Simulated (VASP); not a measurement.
**MoS2: single point with PBEsol**

MoS2, a sheet with vacuum:

```
S Mo
1.0
     3.14066    0.00000    0.00000
    -1.57033    2.71989    0.00000
     0.00000    0.00000   30.04000
S Mo
2 1
Direct
  0.66667 0.33333 0.23307
  0.66667 0.33333 0.33683
  0.33333 0.66667 0.28495
```

- Program: VASP 6.6.1
- Task: single point
- Functional: PBEsol
- Potentials or basis: VASP PAW PBE potentials, release 64 (S, Mo_sv)
- Cutoff: 400 eV
- k mesh: 12 × 12 × 1
- Occupations: gaussian, width 0.03 eV
- Spin: no spin polarisation

```
Band gap on the k mesh : 1.81 eV
```

Forces on the atoms (eV/Å):
```
S    0.000  0.000 -0.002
S    0.000  0.000  0.002
Mo   0.000  0.000  0.000
```

Levels at points of the mesh, in eV from the valence-band top:
```tsv
k point	band 10	band 11	band 12	band 13	band 14	band 15	band 16	band 17
(0.00, 0.00, 0.00)	-1.86	-1.46	-1.46	-0.08	2.90	2.90	3.17	3.17
(0.50, 0.00, 0.00)	-3.20	-1.93	-0.88	-0.66	2.41	2.92	3.97	4.49
```

It took 71 s on 1 thread of Intel(R) Xeon(R) Processor (Emerald Rapids), on a shared host, peak memory 0.29 GiB.

Caveat: the PAW data sets were made with another functional, which shifts forces and pressure a little.
